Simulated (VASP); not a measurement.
Crystal: BaTiO3.

```xyz
10
Lattice="-3.9998 0.0000 0.0000 0.0000 0.0000 -4.0180 0.0000 -7.9996 0.0000" Properties=species:S:1:pos:R:3 pbc="T T T"
Ba   -0.0058   -4.0605   -0.0926
Ba   -3.9940   -7.9389   -3.9254
Ti   -1.9212   -1.8863   -2.2629
Ti   -2.0786   -6.1133   -1.8998
O    -1.9751   -2.0651   -3.8813
O    -2.0247   -5.9345   -0.0081
O    -2.0303   -4.0593   -2.0063
O    -1.9695   -7.9401   -1.8911
O    -0.0609   -2.1690   -1.9624
O    -3.9389   -5.8306   -1.9350
```

Base run:

* Program: VASP 6.6.1
* Functional: PBEsol
* Potentials or basis: VASP PAW PBE potentials, release 64 (Ba_sv, Ti_sv, O)
* Cutoff: 520 eV
* k mesh: 7 × 7 × 4
* Occupations: fermi-dirac, width 0.05 eV
* Spin: no spin polarisation
* Hubbard terms: Ti d U = 1.0 eV

Its results: band gap on the k mesh 1.41 eV (least direct gap 1.58 eV); pressure 6.7 GPa; largest force 7.142 eV/Å.

The run is repeated on the same cell with these changes: functional from PBEsol to PBE; hubbard terms from Ti d U = 1.0 eV to none. What comes out?

Band gap on the k mesh 1.35 eV (least direct gap 1.51 eV); pressure 12.0 GPa; largest force 6.959 eV/Å.

Several settings changed at once.

Caveats: spin-orbit coupling is left out, which moves the levels of the heavy elements; the stress differs along the axes, from 3 to 14 GPa (at least some runs); the PAW data sets were made with another functional, which shifts forces and pressure a little (at least some runs); the stress differs along the axes, from 8 to 19 GPa (at least some runs); forces of over 1 eV/Å act on the atoms, so gaps and moduli don't describe the material at rest (at least some runs).

A k mesh can miss the band edges.

Wall time of the runs with 10 atoms in the input: PBEsol+U single point, 7.1 min on 4 MPI ranks of virtual AMD Turin; PBE single point, 10 min on one MPI rank of Intel Xeon Platinum 8488C (Sapphire Rapids). Launch command of the longer: `mpirun -np 1 vasp_std > vasp.out`. This isn't a like-for-like benchmark. The hosts were shared with other jobs, which can slow a run.
